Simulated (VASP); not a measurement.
Wanted: the native input for a VASP 6.6.1 run.

| Quantity | Value |
| --- | --- |
| Task | single point |
| Functional | r2SCAN |
| Potentials or basis | VASP PAW PBE potentials, release 64 (Co) |
| Cutoff | 520 eV |
| k mesh | 17 × 17 × 12 |
| Occupations | fermi-dirac, width 0.1 eV |
| Spin | no spin polarisation |
| Dipole correction | no |
| Further INCAR settings | ALGO = Normal; EDIFF = 1e-07; NBANDS = 16 |

Co:

```xyz
2
Lattice="-2.1752 2.1751 1.2443 2.1751 -2.1752 1.2443 2.1755 2.1755 -1.2444" Properties=species:S:1:pos:R:3 pbc="T T T"
Co    0.0003    4.3506   -0.0001
Co    0.0001    2.1753    0.6221
```

One way to write it, as run:

POSCAR

```
Co
1.0
   -2.1751995881      2.1751322333      1.2442901459
    2.1751322333     -2.1751995881      1.2442901459
    2.1754964179      2.1754964179     -1.2444135063
Co
2
Direct
    0.9999945772      0.0000054228      1.0000000000
    0.7500054228      0.2499945772      0.5000000000
```

INCAR.step1

```
SYSTEM = Co
ALGO = Normal ; EDIFF = 1E-4
ENCUT = 520 ; GGA = PE
ISMEAR = -1 ; LASPH = .True.
LCHARG = .False. ; LREAL = .False.
LWAVE = .True. ; NBANDS = 16
NELM = 80 ; PREC = Accurate
SIGMA = 0.1
```

INCAR.step2

```
SYSTEM = Co
ALGO = Normal ; EDIFF = 1E-7
ENCUT = 520 ; ISIF = 2
ISMEAR = -1 ; ISTART = 1
LASPH = .True. ; LCHARG = .False.
LMIXTAU = .True. ; LREAL = .False.
LWAVE = .False. ; METAGGA = R2SCAN
NBANDS = 16 ; NELM = 80
PREC = Accurate ; SIGMA = 0.1
```

KPOINTS

```
k-points
0
Gamma
  17 17 12
  0 0 0
```

Potentials or basis: VASP PAW PBE potentials, release 64 (Co).

Launch:

```bash
$ cat potpaw_PBE.64/Co/POTCAR > POTCAR
$ cp INCAR.step1 INCAR
$ mpirun -np 1 vasp_std > vasp.out
$ cp INCAR.step2 INCAR
$ mpirun -np 1 vasp_std > vasp.out
```

Results of the run:

| Property | Result |
| --- | --- |
| Pressure | -14.6 GPa |
| Band gap on the k mesh | zero (bands 9 and 10 overlap by 1.27 eV) |

Caveat: the cell stands under tension; the PAW data sets were made with another functional, which shifts forces and pressure a little; the run has no spin polarisation.

It took 16 min on 1 thread of Intel(R) Xeon(R) 6975P-C (Granite Rapids), with other jobs on the host, peak memory 0.41 GiB.
